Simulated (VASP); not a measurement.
Here is a VASP 6.6.1 calculation.

INCAR

```
SYSTEM = Cr2O
ALGO = Normal ; EDIFF = 1E-6
ENCUT = 600 ; GGA = PE
GGA_COMPAT = .FALSE. ; ISIF = 2
ISMEAR = -1 ; LASPH = .TRUE.
LCHARG = .FALSE. ; LREAL = .FALSE.
LWAVE = .FALSE. ; NBANDS = 22
NELM = 120 ; PREC = Accurate
SIGMA = 0.06122561905347299
```

File KPOINTS:

```
k-points
0
G
  13 13 13
  0 0 0
```

POSCAR

```
Cr2O
1.0
    0.0000000000      2.5268422562      2.5268422562
    2.5268422562      0.0000000000      2.5268422562
    2.5268422562      2.5268422562      0.0000000000
Cr O
2 1
Direct
    0.2500000000      0.2500000000      0.2500000000
    0.7500000000      0.7500000000      0.7500000000
    0.0000000000      0.0000000000      0.0000000000
```

Potentials or basis: VASP PAW PBE potentials, release 64 (Cr_pv, O).

The run is started by

```sh
$ cat potpaw_PBE.64/Cr_pv/POTCAR potpaw_PBE.64/O/POTCAR > POTCAR
$ mpirun -np 1 vasp_std > vasp.out
```

Task: Predict the pressure.

Result: -10.5 GPa.

Task: Estimate the band gap on the k mesh.

Result: Zero (bands 15 and 16 overlap by 0.93 eV).

Caveat: the cell stands under tension; the run has no spin polarisation. With open d or f shells a metallic result of PBE can be an artefact of self-interaction; +U or a hybrid may open a gap.

Time and hardware: the PBE single point behind this (3 atoms in its input) needed 50 s of wall time on one MPI rank of AMD EPYC 9R45 (Zen 5). The host was shared, so the time is rough.
